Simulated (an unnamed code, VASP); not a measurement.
**Ni: VASP beside the unnamed code**

```xyz
4
Lattice="3.5239 0.0000 0.0000 0.0000 3.5239 0.0000 0.0000 0.0000 3.5239" Properties=species:S:1:pos:R:3 pbc="T T T"
Ni    0.0000    0.0000    0.0000
Ni    1.7619    1.7619    0.0000
Ni    1.7619    0.0000    1.7619
Ni    0.0000    1.7619    1.7619
```

Alike in both runs: task single point; functional LDA; k mesh 9 × 9 × 9; occupations fermi-dirac, width 0.1 eV; collinear spin.

|  | VASP | unnamed code |
| --- | --- | --- |
| version | VASP 6.6.1 | unnamed code |
| potentials or method | VASP PAW LDA potentials, release 64 (Ni), cutoff 520 eV | all-electron PAW with datasets made for the crystal, scalar-relativistic |

The unnamed code gave:

```
pressure (GPa)                                                : -17.7
net moment per atom (μB)                                      : 0.60
size of the moment on the site where the two differ most (μB) : 0.62
```

Question: Estimate VASP's values.

Answer: Pressure (GPa): -17.4; net moment per atom (μB): 0.58; size of the moment on the site where the two differ most (μB): 0.58.

LDA's correlation is that of Perdew and Zunger in VASP and of Perdew and Wang (1992) in the unnamed code. Site moments also hang on the region over which each program counts them. The unnamed code ran all-electron here, and VASP with PAW potentials. The unnamed code's warnings: seeded moment not kept.

Run times:

|  | VASP | unnamed code |
| --- | --- | --- |
| wall time | not given | 25 s |
| run on | 1 core | 2 threads |
| processor | Intel Xeon Platinum 8375C (Ice Lake) | Arm Neoverse V2 |
| launch command | `mpirun -np 1 vasp_std > vasp.out` | `dft run input.yaml --threads 2 --pin off --max-ram 6144MiB --backend cpu --events-out ev --progress --plain --runs-dir out` |

Each time is that of a single run on a shared host, so it is rough. A time includes anything else that the run computed. The unnamed code was a development build.
